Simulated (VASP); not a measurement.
Here is a VASP 6.6.1 calculation.

Contents of POSCAR:

```
Al3Cu2
1.0
    3.7736668406      0.0000000000      0.0000000000
   -1.8868334203      3.2680913494      0.0000000000
    0.0000000000      0.0000000000      4.9898613924
Al Cu
3 2
Direct
    0.0000000000      0.0000000000      0.0000000000
    0.3333333333      0.6666666667      0.3501725384
    0.6666666667      0.3333333333      0.6498274616
    0.3333333333      0.6666666667      0.8401683181
    0.6666666667      0.3333333333      0.1598316819
```

The input INCAR.step1:

```
PREC = Accurate ; ENCUT = 520
ISMEAR = 0 ; SIGMA = 0.15
LREAL = False ; LASPH = True
NELM = 100 ; NBANDS = 24
GGA = PE ; ALGO = Normal
EDIFF = 1E-4 ; LWAVE = True
LCHARG = False
```

File INCAR.step2:

```
PREC = Accurate ; ENCUT = 520
EDIFF = 1E-6 ; ISMEAR = 0
SIGMA = 0.15 ; LREAL = False
LASPH = True ; NELM = 100
ALGO = Normal ; ISIF = 2
LWAVE = False ; LCHARG = False
METAGGA = R2SCAN ; LMIXTAU = True
NBANDS = 24 ; ISTART = 1
```

The input KPOINTS:

```
regular mesh
0
Gamma
  12 12 10
```

Potentials or basis: VASP PAW PBE potentials, release 64 (Al, Cu).

Launch:

```sh
$ cat potpaw_PBE.64/Al/POTCAR potpaw_PBE.64/Cu/POTCAR > POTCAR
$ cp INCAR.step1 INCAR
$ mpirun -np 1 vasp_std > vasp.out
$ cp INCAR.step2 INCAR
$ mpirun -np 1 vasp_std > vasp.out
```

**Question.** Estimate the largest force.

**Answer.** 0.273 eV/Å.

**Question.** Predict the pressure.

**Answer.** 28.8 GPa.

**Question.** What does it give for the band gap on the k mesh?

**Answer.** Zero (an odd number of electrons rules out a gap without spin polarisation).

Forces in eV/Å, atoms in the order of the input:
```
Al   0.000  0.000  0.000
Al   0.000  0.000  0.250
Al   0.000  0.000 -0.250
Cu   0.000  0.000 -0.273
Cu   0.000  0.000  0.273
```

Caveat: the cell differs from its parent crystal (strain -0.080 along x and y, +0.000 along z); the stress differs along the axes, from 13 to 37 GPa; the PAW data sets were made with another functional, which shifts forces and pressure a little.

Run time: the r2SCAN single point behind this (5 atoms in its input) took 8.4 min of wall time on one MPI rank of AMD EPYC 9R45 (Zen 5). The host was shared, so the time is rough.
